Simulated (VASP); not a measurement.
# LuC in VASP: a series of runs

Runs on LuC. Level: PBE. Tasks: single point.

Everything below comes from runs of VASP 6.6.1. Logs are shortened: lines on timing, memory, paths and dates and some standing lists are left out, and cuts for length are marked.

### Step 1. The cell of the first run

Symmetry: F-43m, No. 216, cubic system. Conventional cell: a = 5.284 Å, b = 5.284 Å, c = 5.284 Å, α = 90.00°, β = 90.00°, γ = 90.00°. Within 3.0 Å of Lu (site symmetry -43m) lie 4 C at 2.29 Å. Within 3.0 Å of C (site symmetry -43m) lie 4 Lu at 2.29 Å.

### Step 2. Single point, PBE

The input, INCAR:

```
SYSTEM = LuC
PREC = Accurate
ENCUT = 520
EDIFF = 1E-6
ISMEAR = 0
SIGMA = 0.05
LREAL = .FALSE.
LASPH = .TRUE.
NELM = 80
ALGO = Normal
ISIF = 2
LWAVE = .FALSE.
LCHARG = .FALSE.
GGA = PE
NBANDS = 37
```

The input, KPOINTS:

```
Automatic mesh
0
G
  8 8 8
  0 0 0
```

The input, POSCAR:

```
LuC
1.0
    0.0000000000      5.2836788488      5.2836788488
    2.6418394244      0.0000000000      2.6418394244
    2.6418394244      2.6418394244      0.0000000000
Lu C
2 2
Direct
    0.0000000000      0.0000000000      0.0000000000
    0.5000000000      0.0000000000      0.0000000000
    0.1250000000      0.2500000000      0.2500000000
    0.6250000000      0.2500000000      0.2500000000
```

Potentials or basis: VASP PAW PBE potentials, release 64 (Lu, C).

On the command line:

```sh
$ cat potpaw_PBE.64/Lu/POTCAR potpaw_PBE.64/C/POTCAR > POTCAR
$ mpirun -np 1 vasp_std > vasp.out
```

OUTCAR:

```text
SYSTEM = LuC
   PREC = Accurate
   ENCUT = 520
   EDIFF = 1E-6
   ISMEAR = 0
   LREAL = .FALSE.
   LASPH = .TRUE.
   NELM = 80
   ISIF = 2
   GGA = PE

 ion  position               nearest neighbor table
   1  0.000  0.000  0.000-   3 2.29   4 2.29   3 2.29   3 2.29   2 3.74   2 3.74   2 3.74   2 3.74
                             2 3.74   2 3.74
   2  0.500  0.000  0.000-   3 2.29   4 2.29   4 2.29   4 2.29   1 3.74   1 3.74   1 3.74   1 3.74
                             1 3.74   1 3.74
   3  0.125  0.250  0.250-   1 2.29   1 2.29   1 2.29   2 2.29
   4  0.625  0.250  0.250-   2 2.29   2 2.29   1 2.29   2 2.29

  LATTYP: Found a trigonal (rhomboedric) cell.
 ALAT       =     6.4711585721
 COS(alpha) =     0.8333333333

  Lattice vectors:

 A1 = (   2.6418394244,  -2.6418394244,  -5.2836788488)
 A2 = (   5.2836788488,  -2.6418394244,  -2.6418394244)
 A3 = (   2.6418394244,  -5.2836788488,  -2.6418394244)

Analysis of symmetry for initial positions (statically):
=====================================================================
 Subroutine PRICEL returns following result:

  LATTYP: Found a face centered cubic cell.
 ALAT       =     5.2836788488

  Lattice vectors:

 A1 = (   0.0000000000,   2.6418394244,   2.6418394244)
 A2 = (   2.6418394244,   0.0000000000,   2.6418394244)
 A3 = (   2.6418394244,   2.6418394244,   0.0000000000)

   2 primitive cells build up your supercell.

 Routine SETGRP: Setting up the symmetry group for a
 trigonal (rhombohedral) supercell.

 Subroutine GETGRP returns: Found  6 space group operations
 (whereof  6 operations were pure point group operations)
 out of a pool of 12 trial point group operations.

The static configuration has the point symmetry C_3v.

Analysis of symmetry for dynamics (positions and initial velocities):
=====================================================================
 Subroutine PRICEL returns following result:

  LATTYP: Found a face centered cubic cell.
 ALAT       =     5.2836788488

  Lattice vectors:

 A1 = (   0.0000000000,   2.6418394244,   2.6418394244)
 A2 = (   2.6418394244,   0.0000000000,   2.6418394244)
 A3 = (   2.6418394244,   2.6418394244,   0.0000000000)

   2 primitive cells build up your supercell.

 Routine SETGRP: Setting up the symmetry group for a
 trigonal (rhombohedral) supercell.

 Subroutine GETGRP returns: Found  6 space group operations
 (whereof  6 operations were pure point group operations)
 out of a pool of 12 trial point group operations.

The dynamic configuration has the point symmetry C_3v.

 Subroutine INISYM returns: Found  6 space group operations
 (whereof  6 operations are pure point group operations),
 and found     2 'primitive' translations

----------------------------------------------------------------------------------------

                                     Primitive cell

  volume of cell :      36.8765

  direct lattice vectors                    reciprocal lattice vectors
     0.000000000  2.641839424  2.641839424    -0.189262071  0.189262071  0.189262071
     2.641839424  0.000000000  2.641839424     0.189262071 -0.189262071  0.189262071
     2.641839424  2.641839424  0.000000000     0.189262071  0.189262071 -0.189262071

  length of vectors
     3.736125144  3.736125144  3.736125144     0.327811522  0.327811522  0.327811522

  position of ions in fractional coordinates (direct lattice)
     0.000000000  0.000000000  0.000000000
     0.250000000  0.250000000  0.250000000

  ion indices of the primitive-cell ions
   primitive index   ion index
                 1           1
                 2           3

----------------------------------------------------------------------------------------

 KPOINTS: Automatic mesh

Automatic generation of k-mesh.
 Grid dimensions read from file:
 generate k-points for:    8    8    8

 Generating k-lattice:

  Cartesian coordinates                     Fractional coordinates (reciprocal lattice)
    -0.011828879  0.011828879  0.011828879     0.125000000  0.000000000  0.000000000
     0.023657759 -0.023657759  0.023657759     0.000000000  0.125000000  0.000000000
     0.023657759  0.023657759 -0.023657759     0.000000000  0.000000000  0.125000000

  Length of vectors
     0.020488220  0.040976440  0.040976440

  Shift w.r.t. Gamma in fractional coordinates (k-lattice)
     0.000000000  0.000000000  0.000000000

 Subroutine IBZKPT returns following result:
 ===========================================

 Found     65 irreducible k-points:

 Following reciprocal coordinates:
            Coordinates               Weight
  0.000000  0.000000  0.000000      1.000000
  0.125000  0.000000  0.000000      2.000000
  0.250000  0.000000  0.000000      2.000000
  0.375000  0.000000  0.000000      2.000000
  0.500000  0.000000  0.000000      1.000000
  0.000000  0.125000  0.000000      6.000000
[... 16 lines left out ...]
  0.125000  0.375000  0.000000      6.000000
  0.250000  0.375000  0.000000      6.000000
 [... further k-points ...]
   k-points           NKPTS =     65   k-points in BZ     NKDIM =     65   number of bands    NBANDS=     37
   number of dos      NEDOS =    301   number of ions     NIONS =      4
   total plane-waves  NPLWV =  43904
   dimension x,y,z NGX =    56 NGY =   28 NGZ =   28
   dimension x,y,z NGXF=   112 NGYF=   56 NGZF=   56
   ions per type =               2   2
   NGX,Y,Z   is equivalent  to a cutoff of  12.46, 12.46, 12.46 a.u.
   NGXF,Y,Z  is equivalent  to a cutoff of  24.92, 24.92, 24.92 a.u.
 SYSTEM =  LuC
   PREC   = accura    normal or accurate (medium, high low for compatibility)
   ISTART =      0    job   : 0-new  1-cont  2-samecut
   ICHARG =      2    charge: 1-file 2-atom 10-const
   ISPIN  =      1    spin polarized calculation?
   LNONCOLLINEAR =      F non collinear calculations
   LSORBIT =      F    spin-orbit coupling
   LASPH  =      T    aspherical Exc in radial PAW
   ENCUT  =  520.0 eV  38.22 Ry    6.18 a.u.  13.89  6.95  6.95*2*pi/ulx,y,z
   NELM   =     80;   NELMIN=  2; NELMDL= -5     # of ELM steps
   EDIFF  = 0.1E-05   stopping-criterion for ELM
   LREAL  =      F    real-space projection
   EDIFFG = 0.1E-04   stopping-criterion for IOM
   NSW    =      0    number of steps for IOM
   IBRION =     -1    ionic relax: 0-MD 1-quasi-New 2-CG
   NFREE  =      0    steps in history (QN), initial steepest desc. (CG)
   ISIF   =      2    stress and relaxation
   ISYM   =      2    0-nonsym 1-usesym 2-fastsym
   POTIM  = 0.5000    time-step for ionic-motion
   TEBEG  =    0.0;   TEEND  =   0.0 temperature during run
   PSTRESS=    0.0 pullay stress
   NELECT =      58.0000    total number of electrons
   NUPDOWN=      -1.0000    fix difference up-down
   EMIN   =  10.00;   EMAX   =-10.00  energy-range for DOS
   EFERMI =   0.00;   METHOD = LEGACY
   ISMEAR =     0;   SIGMA  =   0.05  broadening in eV -4-tet -1-fermi 0-gaus
   EFERMI_NEDOS =   21; number of points for ismear=-14 and -15
   IALGO  =     38    algorithm
   IMIX   =      4    mixing-type and parameters
     AMIX     =   0.40;   BMIX     =  1.00
     AMIX_MAG =   1.60;   BMIX_MAG =  1.00
  volume/ion in A,a.u.               =      18.44       124.43
  Fermi-wavevector in a.u.,A,eV,Ry     =   1.511093  2.855551 31.067555  2.283401
  Thomas-Fermi vector in A             =   2.621196
   LORBIT       =      0    0 simple, 1 ext, 2 COOP (PROOUT), +10 PAW based schemes
   GGA     = PE    functional components
   LHFCALC =     F    Hartree Fock is set to
   AEXX    =    0.0000 exact exchange contribution
   IVDW    =     0    specifies the selected vdW correction
   LEPSILON=     F    determine dielectric tensor
   LRPA    =     F    only Hartree local field effects (RPA)
 non-spin polarized calculation
 Gauss-broadening in eV      SIGMA  =   0.05
  energy-cutoff  :      520.00
  volume of cell :       73.75
 maximum number of plane-waves:      2004
   NGX = 27   NGY = 13   NGZ = 13

 number of electron      58.0000007 magnetization

 Free energy of the ion-electron system (eV)
  ---------------------------------------------------
  ext. energy  EPLUGINS =         0.00000000
  ---------------------------------------------------
  free energy    TOTEN  =       -25.72474356 eV

  energy without entropy =      -25.71849906  energy(sigma->0) =      -25.72162131

 E-fermi :   1.2549     XC(G=0): -10.6190

 val. band max:        1.2417555687   @ k =   0.2500  -0.3750   0.2500
 cond. band min:       1.2839528615   @ k =  -0.1250   0.2500   0.0000
 fundamental gap:      0.0421972927
 Fermi energy:         1.2549401538

 k-point     1 :       0.0000    0.0000    0.0000
  band No.  band energies     occupation
      1     -53.0158      2.00000
      2     -53.0044      2.00000
      3     -23.9403      2.00000
      4     -23.6695      2.00000
      5     -23.6695      2.00000
      6     -23.6261      2.00000
[... 29 lines left out ...]
     36       7.2305      0.00000
     37       8.1837      0.00000

 k-point     2 :       0.1250    0.0000    0.0000
  band No.  band energies     occupation
      1     -53.0153      2.00000
      2     -53.0048      2.00000
      3     -23.9288      2.00000
      4     -23.6679      2.00000
      5     -23.6679      2.00000
      6     -23.6385      2.00000
[... 29 lines left out ...]
     36       7.0557      0.00000
     37       8.3044      0.00000

 k-point     3 :       0.2500    0.0000    0.0000
  band No.  band energies     occupation
      1     -53.0141      2.00000
      2     -53.0061      2.00000
      3     -23.8960      2.00000
      4     -23.6738      2.00000
      5     -23.6631      2.00000
      6     -23.6631      2.00000
[... 29 lines left out ...]
     36       6.7266      0.00000
     37       8.6986      0.00000
[... 761 lines left out ...]
 k-point    23 :       0.1250    0.3750    0.0000
  band No.  band energies     occupation
      1     -53.0064      2.00000
      2     -53.0009      2.00000
      3     -23.9042      2.00000
      4     -23.8787      2.00000
      5     -23.7744      2.00000
      6     -23.7234      2.00000
[... 29 lines left out ...]
     36       7.5223      0.00000
     37       9.0166      0.00000

 k-point    24 :       0.2500    0.3750    0.0000
  band No.  band energies     occupation
      1     -53.0063      2.00000
      2     -53.0010      2.00000
      3     -23.8872      2.00000
      4     -23.8609      2.00000
      5     -23.7973      2.00000
      6     -23.7152      2.00000
[... 29 lines left out ...]
     36       7.2511      0.00000
     37       9.4839      0.00000

 [... further k-points ...]

------------------------ aborting loop because EDIFF is reached ----------------------------------------

  FORCE on cell =-STRESS in cart. coord.  units (eV):
  Direction    XX          YY          ZZ          XY          YZ          ZX
  --------------------------------------------------------------------------------------
  -------------------------------------------------------------------------------------
  Total        0.2783428      0.2783428      0.2783428     -0.0183674      0.0183674     -0.0183674
  in kB        6.0466005      6.0466005      6.0466005     -0.3990050      0.3990050     -0.3990050
  external PRESSURE =       6.0466005 kB  Pullay stress =       0.0000000 kB

 VOLUME and BASIS-vectors are now :
 -----------------------------------------------------------------------------
  energy-cutoff  :      520.00
  volume of cell :       73.75
      direct lattice vectors                 reciprocal lattice vectors
     0.000000000  5.283678849  5.283678849    -0.094631035  0.094631035  0.094631035
     2.641839424  0.000000000  2.641839424     0.189262071 -0.189262071  0.189262071
     2.641839424  2.641839424  0.000000000     0.189262071  0.189262071 -0.189262071

 POSITION                                       TOTAL-FORCE (eV/Angst)
 -----------------------------------------------------------------------------------
      0.00000      0.00000      0.00000        -0.009490      0.009490      0.009490
      0.00000      2.64184      2.64184        -0.009490      0.009490      0.009490
      1.32092      1.32092      1.32092         0.009490     -0.009490     -0.009490
      1.32092      3.96276      3.96276         0.009490     -0.009490     -0.009490
 -----------------------------------------------------------------------------------
    total drift:                               -0.000050      0.000055      0.000055

  FREE ENERGIE OF THE ION-ELECTRON SYSTEM (eV)
  ---------------------------------------------------
  free  energy   TOTEN  =       -25.7247435579 eV

  energy  without entropy=      -25.7184990623  energy(sigma->0) =      -25.72162131
```

Wall time 2.2 min (1 thread of Intel Xeon 6975P-C (Granite Rapids), shared host); peak memory 0.3 GiB.

Results:

- Free energy: -25.7247 eV
- Pressure: 0.6 GPa
- Band gap on the k mesh: zero (bands 29 and 30 overlap by 1.24 eV)

Caveat: spin-orbit coupling is left out, which moves the levels of the heavy elements.

### Step 3. Single point, PBE

The input, INCAR:

```
  PREC = Accurate
  ENCUT = 520
  EDIFF = 1E-6
  ISMEAR = 0
  SIGMA = 0.05
  LREAL = F
  LASPH = T
  NELM = 80
  ALGO = Normal
  ISIF = 2
  LWAVE = F
  LCHARG = T
  GGA = PE
  LELF = T
  LVHAR = T
  NBANDS = 37
```

The input, KPOINTS:

```
Automatic mesh
0
Gamma
  8 8 8
```

The input, POSCAR:

```
LuC
1.0
   -0.0057727339      5.2856960491      5.2999887130
    2.6344563306      0.0006874152      2.6464205744
    2.6346876359      2.6395055478      0.0004561098
Lu C
2 2
Direct
   -0.0051787783     -0.0103253418     -0.0041365548
    0.4948369893     -0.0062874367     -0.0069327055
    0.1201156096      0.2393197997      0.2455932376
    0.6201211754      0.2434246852      0.2428040977
```

Potentials or basis: VASP PAW PBE potentials, release 64 (Lu, C).

On the command line:

```sh
$ cat potpaw_PBE.64/Lu/POTCAR potpaw_PBE.64/C/POTCAR > POTCAR
$ mpirun -np 1 vasp_std > vasp.out
```

Wall time 10 min (1 thread of Intel Xeon 6975P-C (Granite Rapids), shared host); peak memory 0.65 GiB.

The run converged. Its results:

| Quantity | Value |
| --- | --- |
| Free energy | -25.7246 eV |
| Pressure | 0.8 GPa |
| Largest force | 0.012 eV/Å |
| Band gap on the k mesh | zero (bands 29 and 30 overlap by 1.24 eV) |

Forces in eV/Å, atoms in the order of the input:
```
Lu  -0.007  0.005  0.009
Lu  -0.006  0.006  0.006
C    0.008 -0.007 -0.005
C    0.006 -0.005 -0.010
```

Levels at points of the mesh, in eV from the Fermi level:
| k point | band 27 | band 28 | band 29 | band 30 | band 31 | band 32 |
| --- | --- | --- | --- | --- | --- | --- |
| (0.00, 0.00, 0.00) | -0.94 | -0.94 | -0.46 | -0.45 | 3.50 | 5.05 |
| (0.50, 0.00, 0.00) | -0.64 | -0.64 | -0.63 | -0.62 | 5.06 | 5.08 |
| (0.00, 0.50, 0.00) | -0.47 | -0.45 | 0.62 | 0.62 | 1.99 | 5.05 |
| (0.50, 0.50, 0.00) | -0.46 | -0.44 | 0.06 | 0.06 | 2.98 | 2.99 |
| (0.00, 0.00, 0.50) | -0.47 | -0.45 | 0.61 | 0.61 | 2.00 | 5.05 |
| (0.50, 0.00, 0.50) | -0.46 | -0.44 | 0.05 | 0.05 | 2.99 | 2.99 |
| (0.00, 0.50, 0.50) | -0.47 | -0.45 | 0.60 | 0.61 | 2.01 | 5.05 |
| (0.50, 0.50, 0.50) | -0.45 | -0.44 | 0.05 | 0.05 | 2.99 | 2.99 |

Caveat: spin-orbit coupling is left out, which moves the levels of the heavy elements.

The gap in the log of VASP goes by the Fermi energy; the results here count the filled bands.